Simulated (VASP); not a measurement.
Write the native input for VASP 6.6.1 that does the following.

```yaml
Task: single point
Functional: PBE
Potentials_or_basis: VASP PAW PBE potentials, release 64 (Mg, O)
Cutoff: 520 eV
k_mesh: 10 × 10 × 1
Occupations: fermi-dirac, width 0.02 eV
Spin: no spin polarisation
Dipole_correction: yes
Further_INCAR_settings: ALGO = Normal; EDIFF = 1e-06; NBANDS = 11; NELMDL = -8
```

The structure of MgO lies in POSCAR:

```
MgO
1.0
    3.0079491112      0.0000000000      0.0000000000
    0.0000000000      3.0079491112      0.0000000000
    0.0000000000      0.0000000000     16.0000000000
Mg O
1 1
Direct
    0.2500000000      0.2500000000      0.5000000000
    0.7500000000      0.7500000000      0.5000000000
```

These files were run (other wordings do the same):

INCAR

```
ALGO = Normal
DIPOL = 0.5 0.5 0.500
EDIFF = 1E-6
ENCUT = 520
GGA = PE
GGA_COMPAT = F
IDIPOL = 3
ISIF = 2
ISMEAR = -1
LASPH = T
LCHARG = T
LDIPOL = T
LELF = T
LREAL = F
LVACPOTAV = T
LVHAR = T
LWAVE = F
NBANDS = 11
NELM = 120
NELMDL = -8
PREC = Accurate
SIGMA = 0.02
```

KPOINTS

```
k-points
0
Gamma
  10 10 1
```

Potentials or basis: VASP PAW PBE potentials, release 64 (Mg, O).

Launch:

```sh
$ cat potpaw_PBE.64/Mg/POTCAR potpaw_PBE.64/O/POTCAR > POTCAR
$ mpirun -np 1 vasp_std > vasp.out
```

It gave:

The band gap on the k mesh is 2.52 eV (least direct gap 2.90 eV).

Wall time 42 s on 1 thread of Intel Xeon 8481C (shared host), peak memory 0.24 GiB.
